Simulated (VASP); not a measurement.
A run of VASP 6.6.1 is set up as follows.

File INCAR:

```
SYSTEM = SmClO
PREC = Accurate
ENCUT = 520
EDIFF = 1E-7
ISMEAR = -1
SIGMA = 0.1
LREAL = .False.
LASPH = .True.
NELM = 150
ALGO = Normal
ISIF = 2
LWAVE = .False.
LCHARG = .True.
MAGMOM = 0 0 0 0 0 0 0 0 5 0 0 5 0 0 0 0 0 0
LORBIT = 11
LSORBIT = .True.
GGA_COMPAT = .False.
LORBMOM = .True.
LMAXMIX = 6
GGA = CA
LVHAR = .True.
NBANDS = 74
```

Contents of KPOINTS:

```
Automatic mesh
0
Gamma
  5 5 3
  0 0 0
```

Contents of POSCAR:

```
SmClO
1.0
    4.0181860100      0.0000000000      0.0000000000
    0.0000000000      4.0181860100      0.0000000000
    0.0000000000      0.0000000000      6.7390609700
Cl Sm O
2 2 2
Direct
    0.2500000000      0.2500000000      0.6299000000
    0.7500000000      0.7500000000      0.3701000000
    0.2500000000      0.2500000000      0.1748200000
    0.7500000000      0.7500000000      0.8251800000
    0.2500000000      0.7500000000      0.0000000000
    0.7500000000      0.2500000000      0.0000000000
```

Potentials or basis: VASP PAW PBE potentials, release 64 (Cl, Sm, O).

Launch:

```bash
$ cat potpaw_PBE.64/Cl/POTCAR potpaw_PBE.64/Sm/POTCAR potpaw_PBE.64/O/POTCAR > POTCAR
$ mpirun -np 1 vasp_ncl > vasp.out
```

Task: What does it give for the pressure?

Result: -7.9 GPa.

Task: Estimate the largest force.

Result: 0.644 eV/Å.

Task: Predict the net moment.

Result: 9.90 μB per cell.

Stress tensor (GPa, compression positive):
```
-8.41  0.00  0.00
 0.00 -8.41  0.00
 0.00  0.00 -6.80
```

Caveat: the magnetic or orbital state may not be the lowest; the cell stands under tension; the PAW data sets were made with another functional, which shifts forces and pressure a little. The state reached can hang on the start; a lower one may exist.

The LDA single point with spin-orbit coupling behind this (6 atoms in its input) needed 11 min (wall time) on one MPI rank of AMD EPYC 9R45 (Zen 5). The host was shared with other jobs.
